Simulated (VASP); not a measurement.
# SiO2 (P3_221) in VASP: single point with PBE

Aim: the single point of SiO2 with PBE.

Everything below comes from runs of VASP 6.6.1. Logs are shortened: lines on timing, memory, paths and dates and some standing lists are left out, and cuts for length are marked.

### 1 The cell of the first run

The structure is trigonal, space group P3_221 (No. 154). Conventional cell: a = 5.021 Å, b = 5.021 Å, c = 5.509 Å, α = 90.00°, β = 90.00°, γ = 120.00°. Within 2.2 Å of Si (site symmetry 2) lie 4 O at 1.63 Å. Within 2.2 Å of Si (site symmetry 2) lie 4 O at 1.63 Å. Within 2.2 Å of O (site symmetry 1) lie 2 Si at 1.63 Å. Within 2.2 Å of O (site symmetry 1) lie 2 Si at 1.63 Å. Within 2.2 Å of O (site symmetry 1) lie 2 Si at 1.63 Å.

### 2 Single point, PBE

Contents of INCAR:

```
  ALGO = Normal
  EDIFF = 1E-6
  ENCUT = 600
  GGA = PE
  GGA_COMPAT = False
  ISIF = 2
  ISMEAR = -1
  ISYM = 0
  LASPH = True
  LCHARG = False
  LREAL = False
  LWAVE = False
  NBANDS = 63
  NELM = 120
  PREC = Accurate
  SIGMA = 0.01
```

Contents of KPOINTS:

```
k-points
0
Gamma
  2 2 3
```

Contents of POSCAR:

```
SiO2
1.0
   -2.5104095149      4.3481568254      5.5092742101
    5.0208190299      0.0000000000      5.5092742101
    2.5104095131      4.3481568268      0.0000000001
Si O
6 12
Direct
    0.4049040000      0.9284293300      0.0715706700
    0.9049040000      0.4284293300      0.5715706700
    0.0000000000      0.0000000000      0.5235253400
    0.5000000000      0.5000000000      0.0235253400
    0.0950960000      0.5715706700      0.9049040000
    0.5950960000      0.0715706700      0.4049040000
    0.0622038000      0.4766467000      0.6819333900
    0.5622038000      0.9766467000      0.1819333900
    0.0640233200      0.8081605100      0.7773965900
    0.5640233200      0.3081605100      0.2773965900
    0.1820486300      0.0234685400      0.2323942700
    0.6820486300      0.5234685400      0.7323942700
    0.3179513700      0.4765314600      0.9379114400
    0.8179513700      0.9765314600      0.4379114400
    0.4359766800      0.6918394900      0.1495804200
    0.9359766800      0.1918394900      0.6495804200
    0.4377962000      0.0233533000      0.7207838900
    0.9377962000      0.5233533000      0.2207838900
```

Potentials or basis: VASP PAW PBE potentials, release 64 (Si, O).

On the command line:

```console
cat potpaw_PBE.64/Si/POTCAR potpaw_PBE.64/O/POTCAR > POTCAR
mpirun -np 1 vasp_std > vasp.out
```

OUTCAR:

```text
EDIFF = 1E-6
   ENCUT = 600
   GGA = PE
   ISIF = 2
   ISMEAR = -1
   ISYM = 0
   LASPH = True
   LREAL = False
   NELM = 120
   PREC = Accurate

 ion  position               nearest neighbor table
   1  0.405  0.928  0.072-  11 1.63  17 1.63  15 1.63   8 1.63   4 3.12   3 3.12   6 3.12   6 3.12

   2  0.905  0.428  0.572-  12 1.63  18 1.63  16 1.63   7 1.63   3 3.12   4 3.12   5 3.12   5 3.12

   3  0.000  0.000  0.524-  16 1.63   9 1.63  14 1.63  11 1.63   2 3.12   5 3.12   1 3.12   6 3.12

   4  0.500  0.500  0.024-  15 1.63  10 1.63  13 1.63  12 1.63   1 3.12   6 3.12   2 3.12   5 3.12

   5  0.095  0.572  0.905-  13 1.63   7 1.63   9 1.63  18 1.63   3 3.12   4 3.12   2 3.12   2 3.12

   6  0.595  0.072  0.405-  14 1.63   8 1.63  10 1.63  17 1.63   4 3.12   3 3.12   1 3.12   1 3.12

   7  0.062  0.477  0.682-   5 1.63   2 1.63
   8  0.562  0.977  0.182-   6 1.63   1 1.63
   9  0.064  0.808  0.777-   3 1.63   5 1.63
  10  0.564  0.308  0.277-   4 1.63   6 1.63
  11  0.182  0.023  0.232-   1 1.63   3 1.63
  12  0.682  0.523  0.732-   2 1.63   4 1.63
  13  0.318  0.477  0.938-   5 1.63   4 1.63
  14  0.818  0.977  0.438-   6 1.63   3 1.63
  15  0.436  0.692  0.150-   4 1.63   1 1.63
  16  0.936  0.192  0.650-   3 1.63   2 1.63
  17  0.438  0.023  0.721-   1 1.63   6 1.63
  18  0.938  0.523  0.221-   2 1.63   5 1.63

IMPORTANT INFORMATION: All symmetrisations will be switched off!
NOSYMM: (Re-)initialisation of all symmetry stuff for point group C_1.

----------------------------------------------------------------------------------------

                                     Primitive cell

  volume of cell :     240.5493

  direct lattice vectors                    reciprocal lattice vectors
    -2.510409515  4.348156825  5.509274210    -0.099585346  0.057495626  0.090756056
     5.020819030  0.000000000  5.509274210     0.099585346 -0.057495626  0.090756056
     2.510409513  4.348156827  0.000000000     0.099585346  0.172486879 -0.090756056

  length of vectors
     7.453906763  7.453906764  5.020819028     0.146491126  0.146491126  0.218873539

  position of ions in fractional coordinates (direct lattice)
     0.404904000  0.928429330  0.071570670
     0.904904000  0.428429330  0.571570670
     0.000000000  1.000000000  0.523525340
     0.500000000  0.500000000  0.023525340
     0.095096000  0.571570670  0.904904000
     0.595096000  0.071570670  0.404904000
[... 10 lines left out ...]
     0.437796200  0.023353300  0.720783890
     0.937796200  0.523353300  0.220783890

  ion indices of the primitive-cell ions
   primitive index   ion index
                 1           1
                 2           2
                 3           3
                 4           4
                 5           5
                 6           6
[... 10 lines left out ...]
                17          17
                18          18

----------------------------------------------------------------------------------------

 KPOINTS: k-points

Automatic generation of k-mesh.
 Grid dimensions read from file:
 generate k-points for:    2    2    3

 Generating k-lattice:

  Cartesian coordinates                     Fractional coordinates (reciprocal lattice)
    -0.049792673  0.028747813  0.045378028     0.500000000  0.000000000  0.000000000
     0.049792673 -0.028747813  0.045378028     0.000000000  0.500000000 -0.000000000
     0.033195115  0.057495626 -0.030252019     0.000000000  0.000000000  0.333333333

  Length of vectors
     0.073245563  0.073245563  0.072957846

  Shift w.r.t. Gamma in fractional coordinates (k-lattice)
     0.000000000  0.000000000  0.000000000

 -----------------------------------------------------------------------------
|                                                                             |
|           W    W    AA    RRRRR   N    N  II  N    N   GGGG   !!!           |
|           W    W   A  A   R    R  NN   N  II  NN   N  G    G  !!!           |
|           W    W  A    A  R    R  N N  N  II  N N  N  G       !!!           |
|           W WW W  AAAAAA  RRRRR   N  N N  II  N  N N  G  GGG   !            |
|           WW  WW  A    A  R   R   N   NN  II  N   NN  G    G                |
|           W    W  A    A  R    R  N    N  II  N    N   GGGG   !!!           |
|                                                                             |
|     Your reciprocal lattice and k-lattice belong to different lattice       |
|     classes:                                                                |
|                                                                             |
|        The reciprocal lattice is face-centered orthorhombic,                |
|        whereas your k-lattice is base-centered monoclinic.                  |
|                                                                             |
|     Results are often still useful ...                                      |
|                                                                             |
 -----------------------------------------------------------------------------

 WARNING: IBZKPT: internal override: KBLOWUP is changed to .FALSE.
      ... skipping the blow-up phase ...

 Subroutine IBZKPT returns following result:
 ===========================================

 Found      8 irreducible k-points:

 Following reciprocal coordinates:
            Coordinates               Weight
  0.000000  0.000000  0.000000      1.000000
  0.500000  0.000000  0.000000      1.000000
 -0.000000  0.500000  0.000000      1.000000
  0.500000  0.500000  0.000000      1.000000
  0.000000  0.000000  0.333333      2.000000
  0.500000  0.000000  0.333333      2.000000
 -0.000000  0.500000  0.333333      2.000000
  0.500000  0.500000  0.333333      2.000000
   k-points           NKPTS =      8   k-points in BZ     NKDIM =      8   number of bands    NBANDS=     63
   number of dos      NEDOS =    301   number of ions     NIONS =     18
   total plane-waves  NPLWV = 144000
   dimension x,y,z NGX =    60 NGY =   60 NGZ =   40
   dimension x,y,z NGXF=   120 NGYF=  120 NGZF=   80
   ions per type =               6  12
   NGX,Y,Z   is equivalent  to a cutoff of  13.38, 13.38, 13.24 a.u.
   NGXF,Y,Z  is equivalent  to a cutoff of  26.76, 26.76, 26.49 a.u.
 SYSTEM =  unknown system
   PREC   = accura    normal or accurate (medium, high low for compatibility)
   ISTART =      0    job   : 0-new  1-cont  2-samecut
   ICHARG =      2    charge: 1-file 2-atom 10-const
   ISPIN  =      1    spin polarized calculation?
   LNONCOLLINEAR =      F non collinear calculations
   LSORBIT =      F    spin-orbit coupling
   LASPH  =      T    aspherical Exc in radial PAW
   ENCUT  =  600.0 eV  44.10 Ry    6.64 a.u.  14.89 14.89 10.03*2*pi/ulx,y,z
   NELM   =    120;   NELMIN=  2; NELMDL= -5     # of ELM steps
   EDIFF  = 0.1E-05   stopping-criterion for ELM
   LREAL  =      F    real-space projection
   EDIFFG = 0.1E-04   stopping-criterion for IOM
   NSW    =      0    number of steps for IOM
   IBRION =     -1    ionic relax: 0-MD 1-quasi-New 2-CG
   NFREE  =      0    steps in history (QN), initial steepest desc. (CG)
   ISIF   =      2    stress and relaxation
   ISYM   =      0    0-nonsym 1-usesym 2-fastsym
   POTIM  = 0.5000    time-step for ionic-motion
   TEBEG  =    0.0;   TEEND  =   0.0 temperature during run
   PSTRESS=    0.0 pullay stress
   NELECT =      96.0000    total number of electrons
   NUPDOWN=      -1.0000    fix difference up-down
   EMIN   =  10.00;   EMAX   =-10.00  energy-range for DOS
   EFERMI =   0.00;   METHOD = LEGACY
   ISMEAR =    -1;   SIGMA  =   0.01  broadening in eV -4-tet -1-fermi 0-gaus
   EFERMI_NEDOS =   21; number of points for ismear=-14 and -15
   IALGO  =     38    algorithm
   IMIX   =      4    mixing-type and parameters
     AMIX     =   0.40;   BMIX     =  1.00
     AMIX_MAG =   1.60;   BMIX_MAG =  1.00
  volume/ion in A,a.u.               =      13.36        90.18
  Fermi-wavevector in a.u.,A,eV,Ry     =   1.205306  2.277697 19.766023  1.452762
  Thomas-Fermi vector in A             =   2.341006
   LORBIT       =      0    0 simple, 1 ext, 2 COOP (PROOUT), +10 PAW based schemes
   GGA     = PE    functional components
   LHFCALC =     F    Hartree Fock is set to
   AEXX    =    0.0000 exact exchange contribution
   IVDW    =     0    specifies the selected vdW correction
   LEPSILON=     F    determine dielectric tensor
   LRPA    =     F    only Hartree local field effects (RPA)
 non-spin polarized calculation
  energy-cutoff  :      600.00
  volume of cell :      240.55
 maximum number of plane-waves:      8054
 NGX is ok and might be reduce to    60
   NGX = 29   NGY = 29   NGZ = 21

 number of electron      96.0000000 magnetization

 Free energy of the ion-electron system (eV)
  ---------------------------------------------------
  ext. energy  EPLUGINS =         0.00000000
  ---------------------------------------------------
  free energy    TOTEN  =      -142.33643044 eV

  energy without entropy =     -142.33643044  energy(sigma->0) =     -142.33643044

 E-fermi :   0.8943     XC(G=0):  -8.8977

 val. band max:        0.6164337982   @ k =   0.5000   0.5000   0.0000
 cond. band min:       6.3115352819   @ k =   0.0000   0.0000   0.0000
 fundamental gap:      5.6951014837
 Fermi energy:         0.8943244170

 k-point     1 :       0.0000    0.0000    0.0000
  band No.  band energies     occupation
      1     -18.6104      2.00000
      2     -18.1057      2.00000
      3     -17.6858      2.00000
      4     -17.2335      2.00000
      5     -17.1714      2.00000
      6     -17.1714      2.00000
[... 52 lines left out ...]
     59      10.8721      0.00000
     60      11.0103      0.00000

 k-point     2 :       0.5000    0.0000    0.0000
  band No.  band energies     occupation
      1     -18.3498      2.00000
      2     -18.3498      2.00000
      3     -17.6864      2.00000
      4     -17.6864      2.00000
      5     -16.9315      2.00000
      6     -16.9315      2.00000
[... 367 lines left out ...]
     59      10.8242      0.00000
     60      10.8909      0.00000

 k-point     8 :       0.5000    0.5000    0.3333
  band No.  band energies     occupation
      1     -18.2431      2.00000
      2     -18.0192      2.00000
      3     -17.8005      2.00000
      4     -17.7941      2.00000
      5     -17.2035      2.00000
      6     -16.9457      2.00000
[... 52 lines left out ...]
     59      10.8008      0.00000
     60      10.8090      0.00000
 [bands above 60 left out]

------------------------ aborting loop because EDIFF is reached ----------------------------------------

  FORCE on cell =-STRESS in cart. coord.  units (eV):
  Direction    XX          YY          ZZ          XY          YZ          ZX
  --------------------------------------------------------------------------------------
  -------------------------------------------------------------------------------------
  Total       -0.3414866     -0.3424697     -0.2845190     -0.0004792     -0.0003217     -0.0000601
  in kB       -2.2744693     -2.2810173     -1.8950367     -0.0031916     -0.0021430     -0.0004004
  external PRESSURE =      -2.1501745 kB  Pullay stress =       0.0000000 kB

 VOLUME and BASIS-vectors are now :
 -----------------------------------------------------------------------------
  energy-cutoff  :      600.00
  volume of cell :      240.55
      direct lattice vectors                 reciprocal lattice vectors
    -2.510409515  4.348156825  5.509274210    -0.099585346  0.057495626  0.090756056
     5.020819030  0.000000000  5.509274210     0.099585346 -0.057495626  0.090756056
     2.510409513  4.348156827  0.000000000     0.099585346  0.172486879 -0.090756056

 POSITION                                       TOTAL-FORCE (eV/Angst)
 -----------------------------------------------------------------------------------
      3.82467      2.07179      7.34570         0.006269     -0.010731      0.000005
      1.31426      6.41994      7.34570         0.006279     -0.010755      0.000023
      1.31426      2.27637      0.00000         0.006332      0.010730     -0.000024
      1.31426      2.27637      5.50927         0.006353      0.010742     -0.000014
      4.90270      4.34816      3.67285        -0.012710      0.000015      0.000048
     -0.11812      4.34816      3.67285        -0.012725      0.000010      0.000058
[... 10 lines left out ...]
      0.82767      5.03769      2.54060        -0.011701      0.011544      0.006653
      0.82767      5.03769      8.04987        -0.011732      0.011575      0.006682
 -----------------------------------------------------------------------------------
    total drift:                               -0.000361     -0.000944      0.000157

  FREE ENERGIE OF THE ION-ELECTRON SYSTEM (eV)
  ---------------------------------------------------
  free  energy   TOTEN  =      -142.3364304371 eV

  energy  without entropy=     -142.3364304371  energy(sigma->0) =     -142.33643044
```

Run time: 3.6 min. Hardware: 1 thread of Intel Xeon 8481C, shared host; peak memory 0.41 GiB.

What came out:

```
Free energy            : -142.3364 eV
Pressure               : -0.2 GPa
Largest force          : 0.018 eV/Å
Band gap on the k mesh : 5.70 eV
```

Forces in eV/Å, atoms in the order of the input:
```
Si   0.006 -0.011  0.000
Si   0.006 -0.011  0.000
Si   0.006  0.011  0.000
Si   0.006  0.011  0.000
Si  -0.013  0.000  0.000
Si  -0.013  0.000  0.000
O    0.016 -0.004 -0.007
O    0.016 -0.004 -0.007
O   -0.012 -0.011 -0.007
O   -0.012 -0.011 -0.007
O   -0.004  0.016 -0.007
O   -0.004  0.016 -0.007
O    0.016  0.004  0.007
O    0.016  0.004  0.007
O   -0.004 -0.016  0.007
O   -0.004 -0.016  0.007
O   -0.012  0.012  0.007
O   -0.012  0.012  0.007
```

Caveat: the k points lie up to 0.46 Å⁻¹ apart. A k mesh can miss the band edges.
